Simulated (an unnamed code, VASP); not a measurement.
## One calculation of SrHg2, two programs

Contents of INCAR:

```
PREC     = Accurate       # precision mode
ENCUT    = 600            # plane-wave cutoff, eV
EDIFF    = 1E-6           # SCF threshold, eV
ISMEAR   = -1             # smearing method
SIGMA    = 0.05           # smearing width, eV
LREAL    = F              # projectors in reciprocal space
LASPH    = T              # aspherical terms in the spheres
NELM     = 60             # most SCF steps
ALGO     = Normal         # electronic algorithm
ISIF     = 3              # what is computed and relaxed
LWAVE    = F              # write WAVECAR
LCHARG   = F              # write CHGCAR
GGA      = PS             # functional
IBRION   = 2              # ionic algorithm
NSW      = 100            # ionic steps
EDIFFG   = -0.01          # ionic threshold
```

The input KPOINTS:

```
regular mesh
0
Gamma
  5 5 6
```

The input POSCAR:

```
SrHg2
1.0
    5.0153195696      0.0000000000      0.0000000000
   -2.5076597848      4.3433941554      0.0000000000
    0.0000000000      0.0000000000      4.0164133700
Sr Hg
1 2
Direct
   -0.0303120800      0.0001979900     -0.0190211400
    0.6618092667      0.3391314333      0.4813730500
    0.3288010833      0.6286015467      0.5211245200
```

Input for the unnamed code:

```yaml
crystal:
  lattice:
    - [5.0153195696, 0.0, 0.0]
    - [-2.5076597848, 4.3433941554, 0.0]
    - [0.0, 0.0, 4.01641337]
  atoms:
    - { symbol: Sr, position: [-0.03031208, 0.00019799, -0.01902114] }
    - { symbol: Hg, position: [0.6618092667, 0.3391314333, 0.48137305] }
    - { symbol: Hg, position: [0.3288010833, 0.6286015467, 0.52112452] }
kpoints:
  mp_grid: { grid: [5, 5, 6] }
scf:
  occupations: { method: fermi_dirac, width: 0.05 }
hamiltonian:
  xc: pbesol
  pseudopotentials: { kind: all_electron, lapw: { basis_error: 0.001 } }
output:
  forces: true
  stress: true
relax:
  f_tol: 0.01
  max_steps: 80
  cell: {}
```

Alike in both runs: task relaxation of cell and atoms; functional PBEsol; k mesh 5 × 5 × 6; occupations fermi-dirac, width 0.05 eV; no spin polarisation.

|  | VASP | unnamed code |
| --- | --- | --- |
| version | VASP 6.6.1 | unnamed code |
| potentials or method | VASP PAW PBE potentials, release 64 (Sr_sv, Hg), cutoff 600 eV | all-electron LAPW, scalar-relativistic |

The unnamed code gave:

* relaxed volume (Å³/atom): 27.80
* relaxed cell length with the largest relative difference (Å): 4.931

Task: Which values does VASP return?

Result: Relaxed volume (Å³/atom): 27.97; relaxed cell length with the largest relative difference (Å): 4.944.

VASP's potentials were made for PBE, not for PBEsol. The unnamed code ran all-electron here, and VASP with PAW potentials.

Neither program's run includes spin-orbit coupling.

Time and hardware:

|  | unnamed code | VASP |
| --- | --- | --- |
| wall time | 8.4 min | not given |
| run on | 1 thread | 1 core |
| processor | Intel Xeon Platinum 8375C (Ice Lake) | virtual AMD Turin |
| launch command | `dft run input.yaml --threads 1 --pin off --max-ram 3072MiB --backend cpu --events-out ev --progress --plain --runs-dir out` | `mpirun -np 1 vasp_std > vasp.out` |

Each time is that of a single run on a host shared with other jobs, which can slow it. The unnamed code's time covers its whole relaxation, of 6 steps. The unnamed code was a development build.
